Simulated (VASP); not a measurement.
Runs of VASP 6.6.1 on SrCl2. The structure is that of space group Fm-3m (No. 225), or close to it. The cells are those of the table. 

```tsv
cell	gap on the mesh (eV)	pressure (GPa)
a = 4.875 Å, angles 60.0°, 3 atoms	5.48	2.5
a = 4.977 Å, angles 60.0°, 3 atoms	5.24	(b)
a = 5.026 Å, angles 60.0°, 3 atoms	5.12	(a)
a = 5.075 Å, angles 60.0°, 3 atoms	(c)	-1.7
```

Alike in all rows: task single point; level PBE; potentials or basis VASP PAW PBE potentials, release 64 (Sr_sv, Cl); no spin polarisation; k mesh 6 × 6 × 6; smearing gaussian 0.02 eV.

Question: Fill in the values left out.

Answer: (a) -0.9; (b) 0.1; (c) 5.02.

A k mesh can miss the band edges, and the runs leave out spin-orbit coupling on Sr.

Timing: 4 timed runs behind this (PBE single point; inputs of 3 atoms) took 20 to 54 s of wall time each, on one MPI rank of Intel Xeon (Emerald Rapids) or Intel Xeon 8481C. The hosts were shared with other jobs.
